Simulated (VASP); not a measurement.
# PbS2 in VASP: single point with PBE+D3(BJ)

Aim: the single point of PbS2 with PBE+D3(BJ).

All numbers are computed with VASP 6.6.1; they aren't measurements. Logs are shortened: lines on timing, memory, paths and dates and some standing lists are left out, and cuts for length are marked.

## Step 1: The cell of the first run

The cell holds a slab with vacuum, 3 atoms: a = 3.725 Å, b = 3.725 Å, c = 20.358 Å, α = 90.00°, β = 90.00°, γ = 120.00°.

## Step 2: Single point, PBE+D3(BJ)

INCAR

```
PREC = Accurate ; ENCUT = 400
EDIFF = 1E-6 ; ISMEAR = 0
SIGMA = 0.05 ; LREAL = F
LASPH = T ; NELM = 120
ALGO = Normal ; ISIF = 2
LWAVE = F ; LCHARG = F
LDIPOL = T ; IDIPOL = 3
DIPOL = 0.5 0.5 0.500 ; GGA = PE
IVDW = 12 ; NBANDS = 20
GGA_COMPAT = F ; NELMDL = -8
```

KPOINTS

```
regular mesh
0
Gamma
  33 33 1
```

POSCAR

```
PbS2
1.0
    3.7250205303      0.0000000000      0.0000000000
   -1.8625102652      3.2259624089      0.0000000000
    0.0000000000      0.0000000000     20.3575303627
Pb S
1 2
Direct
    0.0000000000      0.0000000000      0.4999999960
    0.3333333333      0.6666666667      0.5824640883
    0.3333333333      0.6666666667      0.4175359117
```

Potentials or basis: VASP PAW PBE potentials, release 64 (Pb_d, S).

On the command line:

```bash
> cat potpaw_PBE.64/Pb_d/POTCAR potpaw_PBE.64/S/POTCAR > POTCAR
> mpirun -np 1 vasp_std > vasp.out
```

OUTCAR:

```text
PREC = Accurate
   ENCUT = 400
   EDIFF = 1E-6
   ISMEAR = 0
   LREAL = F
   LASPH = T
   NELM = 120
   ISIF = 2
   GGA = PE
   IVDW = 12
   NELMDL = -8
 IVDW          = 12

 ion  position               nearest neighbor table
   1  0.000  0.000  0.500-   3 2.73   3 2.73   3 2.73   2 2.73   2 2.73   2 2.73
   2  0.333  0.667  0.582-   1 2.73   1 2.73   1 2.73
   3  0.333  0.667  0.418-   1 2.73   1 2.73   1 2.73

  LATTYP: Found a hexagonal cell.
 ALAT       =     3.7250205303
 C/A-ratio  =     5.4650787015

  Lattice vectors:

 A1 = (   3.7250205303,   0.0000000000,   0.0000000000)
 A2 = (  -1.8625102652,   3.2259624089,   0.0000000000)
 A3 = (   0.0000000000,   0.0000000000,  20.3575303627)

Analysis of symmetry for initial positions (statically):
=====================================================================
 Subroutine PRICEL returns:
 Original cell was already a primitive cell.

 Routine SETGRP: Setting up the symmetry group for a
 hexagonal supercell.

 Subroutine GETGRP returns: Found 12 space group operations
 (whereof 12 operations were pure point group operations)
 out of a pool of 24 trial point group operations.

The static configuration has the point symmetry D_3h.

Analysis of symmetry for dynamics (positions and initial velocities):
=====================================================================
 Subroutine PRICEL returns:
 Original cell was already a primitive cell.

 Routine SETGRP: Setting up the symmetry group for a
 hexagonal supercell.

 Subroutine GETGRP returns: Found 12 space group operations
 (whereof 12 operations were pure point group operations)
 out of a pool of 24 trial point group operations.

The dynamic configuration has the point symmetry D_3h.

 Subroutine INISYM returns: Found 12 space group operations
 (whereof 12 operations are pure point group operations),
 and found     1 'primitive' translations

----------------------------------------------------------------------------------------

                                     Primitive cell

  volume of cell :     244.6319

  direct lattice vectors                    reciprocal lattice vectors
     3.725020530  0.000000000  0.000000000     0.268454896  0.154992507  0.000000000
    -1.862510265  3.225962409  0.000000000     0.000000000  0.309985013  0.000000000
     0.000000000  0.000000000 20.357530363     0.000000000  0.000000000  0.049121872

  length of vectors
     3.725020530  3.725020530 20.357530363     0.309985013  0.309985013  0.049121872
[... 87 lines left out ...]
   IBRION =     -1    ionic relax: 0-MD 1-quasi-New 2-CG
   NFREE  =      0    steps in history (QN), initial steepest desc. (CG)
   ISIF   =      2    stress and relaxation
   ISYM   =      2    0-nonsym 1-usesym 2-fastsym
   POTIM  = 0.5000    time-step for ionic-motion
   TEBEG  =    0.0;   TEEND  =   0.0 temperature during run
   PSTRESS=    0.0 pullay stress
   NELECT =      26.0000    total number of electrons
   NUPDOWN=      -1.0000    fix difference up-down
   EMIN   =  10.00;   EMAX   =-10.00  energy-range for DOS
   EFERMI =   0.00;   METHOD = LEGACY
   ISMEAR =     0;   SIGMA  =   0.05  broadening in eV -4-tet -1-fermi 0-gaus
   EFERMI_NEDOS =   21; number of points for ismear=-14 and -15
   IALGO  =     38    algorithm
   IMIX   =      4    mixing-type and parameters
     AMIX     =   0.40;   BMIX     =  1.00
     AMIX_MAG =   1.60;   BMIX_MAG =  1.00
  volume/ion in A,a.u.               =      81.54       550.29
  Fermi-wavevector in a.u.,A,eV,Ry     =   0.775464  1.465414  8.181786  0.601344
  Thomas-Fermi vector in A             =   1.877737
   LORBIT       =      0    0 simple, 1 ext, 2 COOP (PROOUT), +10 PAW based schemes
   GGA     = PE    functional components
   LHFCALC =     F    Hartree Fock is set to
   AEXX    =    0.0000 exact exchange contribution
   IVDW    =    12    specifies the selected vdW correction
   LEPSILON=     F    determine dielectric tensor
   LRPA    =     F    only Hartree local field effects (RPA)
 non-spin polarized calculation
 Gauss-broadening in eV      SIGMA  =   0.05
  energy-cutoff  :      400.00
  volume of cell :      244.63
 maximum number of plane-waves:      4506
   NGX = 13   NGY = 13   NGZ = 67

 number of electron      26.0000003 magnetization

 dipolmoment           0.000000      0.000000      0.000001 electrons x Angstroem

 Free energy of the ion-electron system (eV)
  ---------------------------------------------------
  ext. energy  EPLUGINS =         0.00000000
  ---------------------------------------------------
  free energy    TOTEN  =       -11.00189539 eV

  energy without entropy =      -11.00181092  energy(sigma->0) =      -11.00185316

 E-fermi :  -3.1818     XC(G=0):  -3.3691

 val. band max:       -3.2537870510   @ k =   0.0000   0.0000   0.0000
 cond. band min:      -3.1172029652   @ k =   0.4848   0.0000   0.0000
 fundamental gap:      0.1365840858
 Fermi energy:        -3.1817881622

 k-point     1 :       0.0000    0.0000    0.0000
  band No.  band energies     occupation
      1     -19.8179      2.00000
      2     -19.8179      2.00000
      3     -19.7231      2.00000
      4     -19.6632      2.00000
      5     -19.6632      2.00000
      6     -16.6740      2.00000
[... 541 lines left out ...]
     19       3.6003      0.00000
     20       4.2932      0.00000

 [... further k-points ...]

------------------------ aborting loop because EDIFF is reached ----------------------------------------

 vacuum level on the upper side and lower side of the slab       (xc-potential included)        -0.132        -0.132

 Edisp (eV)   -0.67902

 E8    (eV) :    -0.3060

  FORCE on cell =-STRESS in cart. coord.  units (eV):
  Direction    XX          YY          ZZ          XY          YZ          ZX
  --------------------------------------------------------------------------------------
  -------------------------------------------------------------------------------------
  Total      -0.02491    -0.02491    -0.05423     0.00000     0.00000     0.00000
  in kB      -0.16312    -0.16312    -0.35520     0.00000     0.00000     0.00000
  external pressure =       -0.23 kB  Pullay stress =        0.00 kB

 VOLUME and BASIS-vectors are now :
 -----------------------------------------------------------------------------
  energy-cutoff  :      400.00
  volume of cell :      244.63
      direct lattice vectors                 reciprocal lattice vectors
     3.725020530  0.000000000  0.000000000     0.268454896  0.154992507  0.000000000
    -1.862510265  3.225962409  0.000000000     0.000000000  0.309985013  0.000000000
     0.000000000  0.000000000 20.357530363     0.000000000  0.000000000  0.049121872

 POSITION                                       TOTAL-FORCE (eV/Angst)
 -----------------------------------------------------------------------------------
      0.00000      0.00000     10.17877         0.000000      0.000000      0.000000
     -0.00000      2.15064     11.85753         0.000000     -0.000000     -0.005688
     -0.00000      2.15064      8.50000        -0.000000     -0.000000      0.005688
 -----------------------------------------------------------------------------------
    total drift:                                0.000000     -0.000000      0.000112

  FREE ENERGIE OF THE ION-ELECTRON SYSTEM (eV)
  ---------------------------------------------------
  free  energy   TOTEN  =       -11.6809148562 eV

  energy  without entropy=      -11.6808303827  energy(sigma->0) =      -11.68087262

 vacuum level on the upper side and lower side of the slab         3.152         3.152
```

stdout:

```text
POSCAR found type information on POSCAR PbS
 POSCAR found :  2 types and       3 ions
 scaLAPACK will be used
 LDA part: xc-table for (Slater+PW92), standard interpolation
 POSCAR, INCAR and KPOINTS ok, starting setup
 FFT: planning ... GRIDC
 FFT: planning ... GRID_SOFT
 FFT: planning ... GRID
 WAVECAR not read
 entering main loop
```

It took 9.1 min on 1 thread of Oxide Virtual Turin-like, shared host; peak memory 0.46 GiB.

What came out:

| Property | Result |
| --- | --- |
| Free energy | -11.6809 eV |
| Largest force | 0.006 eV/Å |
| Band gap on the k mesh | 0.14 eV (least direct gap 0.36 eV) |
| Dispersion energy per atom | -0.226 eV |

Forces on the atoms (eV/Å):
```
Pb   0.000  0.000  0.000
S    0.000  0.000 -0.006
S    0.000  0.000  0.006
```

Caveat: spin-orbit coupling is left out, which moves the levels of the heavy elements.
